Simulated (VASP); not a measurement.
# ZnSe (P1) in VASP: single point with PBE

Aim: the single point of ZnSe with PBE.

Program: VASP 6.6.1. These are calculated values, not measurements. Logs are shortened: lines on timing, memory, paths and dates and some standing lists are left out, and cuts for length are marked.

## Step 1: The cell of the first run

The typed cell holds 8 atoms: a = 8.019 Å, b = 8.019 Å, c = 4.009 Å, α = 60.00°, β = 60.00°, γ = 60.00°.

## Step 2: Single point, PBE

The input, INCAR:

```
ALGO = Normal
EDIFF = 1E-6
ENCUT = 400
GGA = PE
GGA_COMPAT = F
ISIF = 2
ISMEAR = 0
LASPH = T
LCHARG = T
LELF = T
LREAL = F
LVHAR = T
LWAVE = F
NBANDS = 46
NELM = 120
PREC = Accurate
SIGMA = 0.05
```

The input, KPOINTS:

```
k-points
0
Gamma
  3 3 3
```

The input, POSCAR:

```
ZnSe
1.0
    0.0000000000      5.6700610000      5.6700610000
    5.6700610000      0.0000000000      5.6700610000
    2.8350310000      2.8350310000      0.0000000000
Zn Se
4 4
Direct
    0.0099540375     -0.0139721601      0.0034839125
    0.0007306800      0.4998896837     -0.0206001275
    0.4866483800      0.0036047231      0.0059988762
    0.5116929959      0.5031114304     -0.0330414376
    0.1225390697      0.1338978540      0.2680933648
    0.1315043171      0.6147343917      0.2556065525
    0.6318483170      0.1223022997      0.2262516706
    0.6145791024      0.6433158303      0.2415469178
```

Potentials or basis: VASP PAW PBE potentials, release 64 (Zn, Se).

Started as:

```
$ cat potpaw_PBE.64/Zn/POTCAR potpaw_PBE.64/Se/POTCAR > POTCAR
$ mpirun -np 1 vasp_std > vasp.out
```

OUTCAR:

```text
EDIFF = 1E-6
   ENCUT = 400
   GGA = PE
   ISIF = 2
   ISMEAR = 0
   LASPH = T
   LREAL = F
   NELM = 120
   PREC = Accurate

 ion  position               nearest neighbor table
   1  0.010  0.986  0.003-   5 2.41   6 2.43   7 2.48   5 2.58
   2  0.001  0.500  0.979-   6 2.37   5 2.40   6 2.51   8 2.53
   3  0.487  0.004  0.006-   8 2.36   5 2.39   7 2.45   7 2.55
   4  0.512  0.503  0.967-   8 2.38   6 2.49   7 2.49   8 2.50
   5  0.123  0.134  0.268-   3 2.39   2 2.40   1 2.41   1 2.58
   6  0.132  0.615  0.256-   2 2.37   1 2.43   4 2.49   2 2.51
   7  0.632  0.122  0.226-   3 2.45   1 2.48   4 2.49   3 2.55
   8  0.615  0.643  0.242-   3 2.36   4 2.38   4 2.50   2 2.53

  LATTYP: Found a base centered orthorhombic cell.
 ALAT       =     8.0186771657
 B/A-ratio  =     1.4142135624
 C/A-ratio  =     0.5000000882

  Lattice vectors:

 A1 = (  -2.8350300000,   2.8350310000,  -5.6700610000)
 A2 = (  -2.8350310000,   2.8350300000,   5.6700610000)
 A3 = (   2.8350310000,   2.8350310000,   0.0000000000)

Analysis of symmetry for initial positions (statically):
=====================================================================
 Subroutine PRICEL returns:
 Original cell was already a primitive cell.

 Routine SETGRP: Setting up the symmetry group for a
 base centered orthorhombic supercell.

 Subroutine GETGRP returns: Found  1 space group operations
 (whereof  1 operations were pure point group operations)
 out of a pool of  8 trial point group operations.

The static configuration has the point symmetry C_1 .

Analysis of symmetry for dynamics (positions and initial velocities):
=====================================================================
 Subroutine PRICEL returns:
 Original cell was already a primitive cell.

 Routine SETGRP: Setting up the symmetry group for a
 base centered orthorhombic supercell.

 Subroutine GETGRP returns: Found  1 space group operations
 (whereof  1 operations were pure point group operations)
 out of a pool of  8 trial point group operations.

The dynamic configuration has the point symmetry C_1 .

 Subroutine INISYM returns: Found  1 space group operations
 (whereof  1 operations are pure point group operations),
 and found     1 'primitive' translations

----------------------------------------------------------------------------------------

                                     Primitive cell

  volume of cell :     182.2902

  direct lattice vectors                    reciprocal lattice vectors
     0.000000000  5.670061000  5.670061000    -0.088182473  0.088182473  0.088182473
     5.670061000  0.000000000  5.670061000     0.088182473 -0.088182473  0.088182473
     2.835031000  2.835031000  0.000000000     0.176364915  0.176364915 -0.176364915

  length of vectors
     8.018677166  8.018677166  4.009339290     0.152736523  0.152736523  0.305472993

  position of ions in fractional coordinates (direct lattice)
     0.009954038  0.986027840  0.003483913
     0.000730680  0.499889684  0.979399872
     0.486648380  0.003604723  0.005998876
     0.511692996  0.503111430  0.966958562
     0.122539070  0.133897854  0.268093365
     0.131504317  0.614734392  0.255606552
     0.631848317  0.122302300  0.226251671
     0.614579102  0.643315830  0.241546918

  ion indices of the primitive-cell ions
   primitive index   ion index
                 1           1
                 2           2
                 3           3
                 4           4
                 5           5
                 6           6
                 7           7
                 8           8

----------------------------------------------------------------------------------------

 KPOINTS: k-points

Automatic generation of k-mesh.
 Grid dimensions read from file:
 generate k-points for:    3    3    3

 Generating k-lattice:

  Cartesian coordinates                     Fractional coordinates (reciprocal lattice)
    -0.029394158  0.029394158  0.029394158     0.333333333  0.000000000  0.000000000
     0.029394158 -0.029394158  0.029394158     0.000000000  0.333333333  0.000000000
     0.058788305  0.058788305 -0.058788305     0.000000000  0.000000000  0.333333333

  Length of vectors
     0.050912174  0.050912174  0.101824331

  Shift w.r.t. Gamma in fractional coordinates (k-lattice)
     0.000000000  0.000000000  0.000000000

 Subroutine IBZKPT returns following result:
 ===========================================

 Found     14 irreducible k-points:

 Following reciprocal coordinates:
            Coordinates               Weight
  0.000000  0.000000  0.000000      1.000000
  0.333333  0.000000  0.000000      2.000000
  0.000000 -0.333333  0.000000      2.000000
  0.333333  0.333333  0.000000      2.000000
 -0.333333  0.333333  0.000000      2.000000
  0.000000  0.000000  0.333333      2.000000
 -0.333333 -0.333333  0.333333      2.000000
  0.333333  0.000000  0.333333      2.000000
  0.333333 -0.333333  0.333333      2.000000
  0.000000 -0.333333 -0.333333      2.000000
  0.333333 -0.333333 -0.333333      2.000000
 -0.333333  0.000000  0.333333      2.000000
  0.000000 -0.333333  0.333333      2.000000
  0.333333  0.333333  0.333333      2.000000
   k-points           NKPTS =     14   k-points in BZ     NKDIM =     14   number of bands    NBANDS=     46
   number of dos      NEDOS =    301   number of ions     NIONS =      8
   total plane-waves  NPLWV =  81648
   dimension x,y,z NGX =    54 NGY =   54 NGZ =   28
   dimension x,y,z NGXF=   108 NGYF=  108 NGZF=   56
   ions per type =               4   4
   NGX,Y,Z   is equivalent  to a cutoff of  11.20, 11.20, 11.61 a.u.
   NGXF,Y,Z  is equivalent  to a cutoff of  22.39, 22.39, 23.22 a.u.
 SYSTEM =  unknown system
   PREC   = accura    normal or accurate (medium, high low for compatibility)
   ISTART =      0    job   : 0-new  1-cont  2-samecut
   ICHARG =      2    charge: 1-file 2-atom 10-const
   ISPIN  =      1    spin polarized calculation?
   LNONCOLLINEAR =      F non collinear calculations
   LSORBIT =      F    spin-orbit coupling
   LASPH  =      T    aspherical Exc in radial PAW
   ENCUT  =  400.0 eV  29.40 Ry    5.42 a.u.  13.08 13.08  6.54*2*pi/ulx,y,z
   NELM   =    120;   NELMIN=  2; NELMDL= -5     # of ELM steps
   EDIFF  = 0.1E-05   stopping-criterion for ELM
   LREAL  =      F    real-space projection
   EDIFFG = 0.1E-04   stopping-criterion for IOM
   NSW    =      0    number of steps for IOM
   IBRION =     -1    ionic relax: 0-MD 1-quasi-New 2-CG
   NFREE  =      0    steps in history (QN), initial steepest desc. (CG)
   ISIF   =      2    stress and relaxation
   ISYM   =      2    0-nonsym 1-usesym 2-fastsym
   POTIM  = 0.5000    time-step for ionic-motion
   TEBEG  =    0.0;   TEEND  =   0.0 temperature during run
   PSTRESS=    0.0 pullay stress
   NELECT =      72.0000    total number of electrons
   NUPDOWN=      -1.0000    fix difference up-down
   EMIN   =  10.00;   EMAX   =-10.00  energy-range for DOS
   EFERMI =   0.00;   METHOD = LEGACY
   ISMEAR =     0;   SIGMA  =   0.05  broadening in eV -4-tet -1-fermi 0-gaus
   EFERMI_NEDOS =   21; number of points for ismear=-14 and -15
   IALGO  =     38    algorithm
   IMIX   =      4    mixing-type and parameters
     AMIX     =   0.40;   BMIX     =  1.00
     AMIX_MAG =   1.60;   BMIX_MAG =  1.00
  volume/ion in A,a.u.               =      22.79       153.77
  Fermi-wavevector in a.u.,A,eV,Ry     =   1.201152  2.269848 19.630019  1.442766
  Thomas-Fermi vector in A             =   2.336968
   LORBIT       =      0    0 simple, 1 ext, 2 COOP (PROOUT), +10 PAW based schemes
   GGA     = PE    functional components
   LHFCALC =     F    Hartree Fock is set to
   AEXX    =    0.0000 exact exchange contribution
   IVDW    =     0    specifies the selected vdW correction
   LEPSILON=     F    determine dielectric tensor
   LRPA    =     F    only Hartree local field effects (RPA)
 non-spin polarized calculation
 Gauss-broadening in eV      SIGMA  =   0.05
  energy-cutoff  :      400.00
  volume of cell :      182.29
 maximum number of plane-waves:      3339
 NGX is ok and might be reduce to    54
   NGX = 27   NGY = 27   NGZ = 13

 number of electron      72.0000006 magnetization

 Free energy of the ion-electron system (eV)
  ---------------------------------------------------
  ext. energy  EPLUGINS =         0.00000000
  ---------------------------------------------------
  free energy    TOTEN  =       -23.67393700 eV

  energy without entropy =      -23.67393700  energy(sigma->0) =      -23.67393700

 E-fermi :   1.9459     XC(G=0):  -9.3094

 val. band max:        1.6952314240   @ k =   0.0000   0.0000   0.0000
 cond. band min:       2.8816786301   @ k =   0.0000   0.0000   0.0000
 fundamental gap:      1.1864472060
 Fermi energy:         1.9459059204

 k-point     1 :       0.0000    0.0000    0.0000
  band No.  band energies     occupation
      1     -11.6609      2.00000
      2     -10.9424      2.00000
      3     -10.8031      2.00000
      4     -10.4918      2.00000
      5      -5.0218      2.00000
      6      -4.9883      2.00000
[... 38 lines left out ...]
     45       7.8032      0.00000
     46       7.9314      0.00000

 k-point     2 :       0.3333    0.0000    0.0000
  band No.  band energies     occupation
      1     -11.4950      2.00000
      2     -11.1127      2.00000
      3     -10.7980      2.00000
      4     -10.5537      2.00000
      5      -5.0014      2.00000
      6      -4.9746      2.00000
[... 38 lines left out ...]
     45       7.8299      0.00000
     46       8.0249      0.00000

 k-point     3 :       0.0000   -0.3333    0.0000
  band No.  band energies     occupation
      1     -11.4921      2.00000
      2     -11.0961      2.00000
      3     -10.8237      2.00000
      4     -10.5507      2.00000
      5      -5.0079      2.00000
      6      -4.9735      2.00000
[... 528 lines left out ...]
     45       8.4325      0.00000
     46       8.6779      0.00000

 k-point    14 :       0.3333    0.3333    0.3333
  band No.  band energies     occupation
      1     -11.2496      2.00000
      2     -10.7523      2.00000
      3     -10.7155      2.00000
      4     -10.4352      2.00000
      5      -4.9688      2.00000
      6      -4.9370      2.00000
[... 38 lines left out ...]
     45       8.2392      0.00000
     46       8.3473      0.00000

------------------------ aborting loop because EDIFF is reached ----------------------------------------

  FORCE on cell =-STRESS in cart. coord.  units (eV):
  Direction    XX          YY          ZZ          XY          YZ          ZX
  --------------------------------------------------------------------------------------
  -------------------------------------------------------------------------------------
  Total        3.0262829      3.2829080      2.4878859      0.3444565     -1.3651080     -0.3413443
  in kB       26.5984813     28.8539997     21.8664239      3.0274825    -11.9981512     -3.0001293
  external PRESSURE =      25.7729683 kB  Pullay stress =       0.0000000 kB

 VOLUME and BASIS-vectors are now :
 -----------------------------------------------------------------------------
  energy-cutoff  :      400.00
  volume of cell :      182.29
      direct lattice vectors                 reciprocal lattice vectors
     0.000000000  5.670061000  5.670061000    -0.088182473  0.088182473  0.088182473
     5.670061000  0.000000000  5.670061000     0.088182473 -0.088182473  0.088182473
     2.835031000  2.835031000  0.000000000     0.176364915  0.176364915 -0.176364915

 POSITION                                       TOTAL-FORCE (eV/Angst)
 -----------------------------------------------------------------------------------
      5.60071      0.06632      5.64728         0.499486      0.130567     -0.033630
      5.61103      2.78077      2.83855         0.675502      0.061896     -0.118680
      0.03745      2.77633      2.77977        -0.077337     -0.302063      0.794678
      5.59403      5.64269      5.75400         0.216572      0.403718     -0.445709
      1.51926      1.45486      1.45401        -0.472675     -0.394176     -0.504832
      4.21023      1.47029      4.23122        -0.302393     -0.364853      0.293851
      1.33489      4.22405      4.27608         0.456640      0.172872      0.082340
      4.33243      4.16949      7.13234        -0.995795      0.292038     -0.068017
 -----------------------------------------------------------------------------------
    total drift:                               -0.000593     -0.001721      0.001860

  FREE ENERGIE OF THE ION-ELECTRON SYSTEM (eV)
  ---------------------------------------------------
  free  energy   TOTEN  =       -23.6739370047 eV

  energy  without entropy=      -23.6739370047  energy(sigma->0) =      -23.67393700
```

Wall time 88 s (1 thread of Intel Xeon Platinum 8488C (Sapphire Rapids), shared host); peak memory 0.28 GiB.

What came out:

* Free energy: -23.6739 eV
* Pressure: 2.6 GPa
* Largest force: 1.040 eV/Å
* Band gap on the k mesh: 1.19 eV

Forces on the atoms (eV/Å):
```
Zn   0.499  0.131 -0.034
Zn   0.676  0.062 -0.119
Zn  -0.077 -0.302  0.795
Zn   0.217  0.404 -0.446
Se  -0.473 -0.394 -0.505
Se  -0.302 -0.365  0.294
Se   0.457  0.173  0.082
Se  -0.996  0.292 -0.068
```

Caveat: the k points lie up to 0.52 Å⁻¹ apart; forces of over 1 eV/Å act on the atoms, so gaps and moduli don't describe the material at rest.
